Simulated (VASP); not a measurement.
Input of a VASP 6.6.1 run:

The input INCAR:

```
ALGO = Normal
EDIFF = 1E-7
ENCUT = 520
GGA = PS
ISIF = 2
ISMEAR = 0
LASPH = True
LCHARG = False
LREAL = Auto
LWAVE = False
NBANDS = 98
NELM = 80
PREC = Accurate
SIGMA = 0.1
```

File KPOINTS:

```
k-points
0
Gamma
  9 9 4
```

File POSCAR:

```
Ti3O
1.0
    5.0995733979      0.0000000000      0.0000000000
   -2.5497866989      4.4163601110      0.0000000000
    0.0000000000      0.0000000000      9.3728436911
Ti O
12 4
Direct
    0.3338528106      1.0059496155      0.1184839329
   -0.0059496155      0.3279031950      0.1184839329
    0.6720968050      0.6661471894      0.1184839329
   -0.0059496155      0.6661471894      0.3815160671
    0.6720968050      1.0059496155      0.3815160671
    0.3338528106      0.3279031950      0.3815160671
    0.6661471894     -0.0059496155      0.8815160671
    1.0059496155      0.6720968050      0.8815160671
    0.3279031950      0.3338528106      0.8815160671
    1.0059496155      0.3338528106      0.6184839329
    0.3279031950     -0.0059496155      0.6184839329
    0.6661471894      0.6720968050      0.6184839329
    0.6666666667      0.3333333333      0.2500000000
    0.3333333333      0.6666666667      0.7500000000
    0.0000000000      0.0000000000      0.2500000000
    0.0000000000      0.0000000000      0.7500000000
```

Potentials or basis: VASP PAW PBE potentials, release 64 (Ti_sv, O).

Run with:

```console
$ cat potpaw_PBE.64/Ti_sv/POTCAR potpaw_PBE.64/O/POTCAR > POTCAR
$ mpirun -np 1 vasp_std > vasp.out
```

Q: Predict the pressure.

A: 0.2 GPa.

Q: Estimate the largest force.

A: 0.047 eV/Å.

Q: Estimate the band gap on the k mesh.

A: Zero (bands 84 and 85 overlap by 0.28 eV).

Forces in eV/Å, atoms in the order of the input:
```
Ti   0.008 -0.017 -0.043
Ti   0.011  0.016 -0.043
Ti  -0.019  0.002 -0.043
Ti   0.019  0.002  0.043
Ti  -0.008 -0.017  0.043
Ti  -0.011  0.016  0.043
Ti  -0.008  0.017  0.043
Ti  -0.011 -0.016  0.043
Ti   0.019 -0.002  0.043
Ti  -0.019 -0.002 -0.043
Ti   0.008  0.017 -0.043
Ti   0.011 -0.016 -0.043
O    0.000  0.000  0.000
O    0.000  0.000  0.000
O    0.000  0.000  0.000
O    0.000  0.000  0.000
```

Caveat: the PAW data sets were made with another functional, which shifts forces and pressure a little.

Cost: the PBEsol single point behind this (16 atoms in its input) needed 80 min of wall time on one MPI rank of Intel Xeon 8259CL. The host was shared, so the time is rough.
